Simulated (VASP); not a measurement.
Here is a VASP 6.6.1 calculation.

The input INCAR:

```
PREC = Accurate
ENCUT = 520
EDIFF = 1E-6
ISMEAR = -1
SIGMA = 0.05
LREAL = F
LASPH = T
NELM = 80
ALGO = Fast
ISIF = 2
LWAVE = F
LCHARG = T
GGA = RP
LELF = T
LVHAR = T
NBANDS = 56
```

Contents of KPOINTS:

```
Automatic mesh
0
Gamma
  6 6 6
```

File POSCAR:

```
SiMo3
1.0
    4.9285469921      0.0000000000      0.0000000000
    0.0000000000      4.9285469921      0.0000000000
    0.0000000000      0.0000000000      4.9285469921
Mo Si
6 2
Direct
    0.0000000000      0.5000000000      0.2500000000
    0.0000000000      0.5000000000      0.7500000000
    0.5000000000      0.2500000000      0.0000000000
    0.7500000000      0.0000000000      0.5000000000
    0.5000000000      0.7500000000      0.0000000000
    0.2500000000      0.0000000000      0.5000000000
    0.5000000000      0.5000000000      0.5000000000
    0.0000000000      0.0000000000      0.0000000000
```

Potentials or basis: VASP PAW PBE potentials, release 64 (Mo_sv, Si).

The run is started by

```console
$ cat potpaw_PBE.64/Mo_sv/POTCAR potpaw_PBE.64/Si/POTCAR > POTCAR
$ mpirun -np 1 vasp_std > vasp.out
```

(1) Predict the band gap on the k mesh.

(2) Predict the pressure.

Results:

(1) zero (bands 46 and 47 overlap by 2.41 eV).

(2) 0.3 GPa.

Caveat: the PAW data sets were made with another functional, which shifts forces and pressure a little.

Timing: the RPBE single point behind this (8 atoms in its input) took 2.3 min on one MPI rank of AMD EPYC 9R45 (Zen 5). The host was shared, so the time is rough.
